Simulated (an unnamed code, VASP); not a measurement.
# Si: VASP beside the unnamed code

File INCAR:

```
  ALGO = Normal
  EDIFF = 1E-6
  EDIFFG = -0.04
  ENCUT = 600
  GGA = PE
  IBRION = 2
  ISIF = 3
  ISMEAR = 0
  LASPH = True
  LCHARG = False
  LREAL = False
  LWAVE = False
  NELM = 80
  NSW = 90
  PREC = Accurate
  SIGMA = 0.1
```

KPOINTS

```
k-points
0
Gamma
  4 4 4
```

POSCAR

```
Si
1.0
    6.1831679600      0.0000000000      0.0000000000
    0.0000000000      6.1831679600      0.0000000000
    0.0000000000      0.0000000000      4.9766435100
Si
8
Direct
    0.5000000000      0.0000000000      0.7874207200
    0.0000000000      0.5000000000      0.7874207200
    0.2422528100      0.0000000000      0.5000000000
    0.7577471900      0.0000000000      0.5000000000
    0.0000000000      0.2422528100      0.5000000000
    0.0000000000      0.7577471900      0.5000000000
    0.5000000000      0.0000000000      0.2125792800
    0.0000000000      0.5000000000      0.2125792800
```

Input for the unnamed code:

```yaml
crystal:
  lattice:
    - [6.18316796, 0.0, 0.0]
    - [0.0, 6.18316796, 0.0]
    - [0.0, 0.0, 4.97664351]
  atoms:
    - { symbol: Si, position: [0.5, 0.0, 0.78742072] }
    - { symbol: Si, position: [0.0, 0.5, 0.78742072] }
    - { symbol: Si, position: [0.24225281, 0.0, 0.5] }
    - { symbol: Si, position: [0.75774719, 0.0, 0.5] }
    - { symbol: Si, position: [0.0, 0.24225281, 0.5] }
    - { symbol: Si, position: [0.0, 0.75774719, 0.5] }
    - { symbol: Si, position: [0.5, 0.0, 0.21257928] }
    - { symbol: Si, position: [0.0, 0.5, 0.21257928] }
basis:
  ecutwfc: 420
kpoints:
  mp_grid: { grid: [4, 4, 4] }
hamiltonian:
  xc: pbe
scf:
  occupations: { method: gaussian, width: 0.1 }
  lower_state_search: "off"
output:
  forces: true
  stress: true
  eigenvalues: true
relax:
  adjacent_minimum: "off"
  f_tol: 0.04
  max_steps: 70
  cell: { stress_tol: 0.4 }
```

Alike in both runs: task relaxation of cell and atoms; functional PBE; k mesh 4 × 4 × 4; occupations gaussian, width 0.1 eV; no spin polarisation.

|  | VASP | unnamed code |
| --- | --- | --- |
| version | VASP 6.6.1 | unnamed code |
| potentials or method | VASP PAW PBE potentials, release 64 (Si), cutoff 600 eV | scalar-relativistic, plane waves, PAW |
| valence electrons in the cell | 32 | 32 |

```csv
,VASP,unnamed code,unnamed code less VASP
"gap on the k mesh at the Fermi level, each at its own relaxed structure (eV)",none,none,-
relaxed volume (Å³/atom),31.40,31.34,-0.064
relaxed cell length with the largest relative difference (Å),6.889,6.880,-0.0086
```

A gap of «none» marks a metal or a gap that the smearing closes.

Noted on VASP's run: the volume moved by over 15 %.

Time and hardware:

- unnamed code: 49 s of wall time on 1 thread of an Arm Neoverse V1, started by `dft run input.yaml --threads 1 --pin off --max-ram 2560MiB --backend cpu --events-out ev --progress --plain --runs-dir out`.

Each run was timed once on a shared host, so it is rough. The unnamed code's time covers its whole relaxation, of 7 steps. The unnamed code was a development build. These times show the scale of the cost.
